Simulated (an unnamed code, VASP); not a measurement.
Cs2In: VASP beside the unnamed code

The input INCAR:

```
  PREC = Accurate
  ENCUT = 600
  EDIFF = 1E-7
  ISMEAR = 0
  SIGMA = 0.1
  LREAL = F
  LASPH = T
  NELM = 100
  ALGO = Normal
  ISIF = 3
  LWAVE = F
  LCHARG = F
  GGA = PE
  IBRION = 2
  NSW = 90
  EDIFFG = -0.04
```

KPOINTS

```
Automatic mesh
0
Gamma
  6 6 6
```

Contents of POSCAR:

```
Cs2In
1.0
    2.2495730246      1.2987915913      6.7942860042
   -2.2495730246      1.2987915913      6.7942860042
    0.0000000000     -2.5975831827      6.7942860042
Cs In
2 1
Direct
    0.7500000000      0.7500000000      0.7500000000
    0.2500000000      0.2500000000      0.2500000000
    0.0000000000      0.0000000000      0.0000000000
```

Input for the unnamed code:

```yaml
crystal:
  lattice:
    - [2.2495730246, 1.2987915913, 6.7942860042]
    - [-2.2495730246, 1.2987915913, 6.7942860042]
    - [0.0, -2.5975831827, 6.7942860042]
  atoms:
    - { symbol: Cs, position: [0.75, 0.75, 0.75] }
    - { symbol: Cs, position: [0.25, 0.25, 0.25] }
    - { symbol: In, position: [0.0, 0.0, 0.0] }
basis:
  ecutwfc: 420
kpoints:
  mp_grid: { grid: [6, 6, 6] }
hamiltonian:
  xc: pbe
scf:
  occupations: { method: gaussian, width: 0.1 }
  lower_state_search: "off"
output:
  forces: true
  stress: true
  eigenvalues: true
relax:
  adjacent_minimum: "off"
  f_tol: 0.04
  max_steps: 70
  cell: { stress_tol: 0.4 }
```

Alike in both runs: task relaxation of cell and atoms; functional PBE; k mesh 6 × 6 × 6; occupations gaussian, width 0.1 eV; no spin polarisation.

|  | VASP | unnamed code |
| --- | --- | --- |
| version | VASP 6.6.1 | unnamed code |
| potentials or method | VASP PAW PBE potentials, release 64 (Cs_sv, In_d), cutoff 600 eV | scalar-relativistic, plane waves, PAW |
| valence electrons in the cell | 31 | 31 |

The unnamed code gave:

* gap on the k mesh at the Fermi level, each at its own relaxed structure (eV): none
* relaxed volume (Å³/atom): 76.94
* relaxed cell length with the largest relative difference (Å): 9.118

Problem. Which values does VASP return?

Solution. gap on the k mesh at the Fermi level, each at its own relaxed structure (eV): none; relaxed volume (Å³/atom): 76.34; relaxed cell length with the largest relative difference (Å): 8.983.

A gap of «none» marks a metal or a gap that the smearing closes.

Neither program's run includes spin-orbit coupling. Noted on VASP's run: the volume moved by over 15 %.

Time and hardware:

- unnamed code: 37 s of wall time on 1 thread of an Intel Xeon 6975P-C (Granite Rapids), started by `dft run input.yaml --threads 1 --pin off --max-ram 2560MiB --backend cpu --events-out ev --progress --plain --runs-dir out`.

Each run was timed once on a host shared with other jobs, which can slow it. The unnamed code's time covers its whole relaxation, of 10 steps. The unnamed code was a development build.
